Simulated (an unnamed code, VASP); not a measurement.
# V3MoSe8: VASP beside the unnamed code

```
CELL_PARAMETERS angstrom
3.40480 0.00000 0.00000
-1.70240 2.94864 0.00000
0.00000 0.00000 28.45183
ATOMIC_POSITIONS crystal
V 0.00000 0.00000 0.50000
V 0.00000 0.00000 0.25000
V 0.00000 0.00000 0.75000
Mo 0.00000 0.00000 0.00000
Se 0.33333 0.66667 0.05948
Se 0.33333 0.66667 0.55948
Se 0.66667 0.33333 0.19052
Se 0.66667 0.33333 0.69052
Se 0.66667 0.33333 0.30948
Se 0.66667 0.33333 0.80948
Se 0.33333 0.66667 0.94052
Se 0.33333 0.66667 0.44052
```

Alike in both runs: task single point; functional PBE; k mesh 6 × 6 × 1; occupations gaussian, width 0.1 eV; collinear spin.

|  | VASP | unnamed code |
| --- | --- | --- |
| version | VASP 6.6.1 | unnamed code |
| potentials or method | VASP PAW PBE potentials, release 64 (V_sv, Mo_sv, Se) | scalar-relativistic, plane waves, PAW |
| plane-wave cutoff (eV) | 500 | 420 |
| valence electrons in the cell | 101 | 181 |

The unnamed code gave:

```
gap on the k mesh at the Fermi level (eV)                     : 0.24
least direct gap on the mesh (eV)                             : 0.53
pressure (GPa)                                                : -6.3
traceless stress, the component that is largest in VASP (GPa) : -2.41
rms of the force components (eV/Å)                            : 0.564
net moment per atom (μB)                                      : 0.08
size of the moment on the site where the two differ most (μB) : 1.04
```

What did VASP give for the same quantities?

gap on the k mesh at the Fermi level (eV): 0.24; least direct gap on the mesh (eV): 0.53; pressure (GPa): -6.2; traceless stress, the component that is largest in VASP (GPa): -2.36; rms of the force components (eV/Å): 0.554; net moment per atom (μB): 0.08; size of the moment on the site where the two differ most (μB): 1.09.

Site moments also hang on the region over which each program counts them. Atom by atom the forces differ by 0.010 eV/Å (rms over components). VASP's potentials hold 101 valence electrons a cell and the unnamed code's 181, so a difference there can come from the potentials and not from the codes.

Time and hardware:

- unnamed code: 54 s of wall time on 4 threads of an Intel Xeon at 2.5 GHz (Skylake/Cascade Lake), started by `dft run input.yaml --threads 4 --pin off --max-ram 8192MiB --backend cpu --events-out ev --progress --plain --runs-dir out`.

Each time is that of a single run on a host shared with other jobs, which can slow it. A run may also have computed things that aren't shown. The unnamed code was a development build. These times show the scale of the cost.
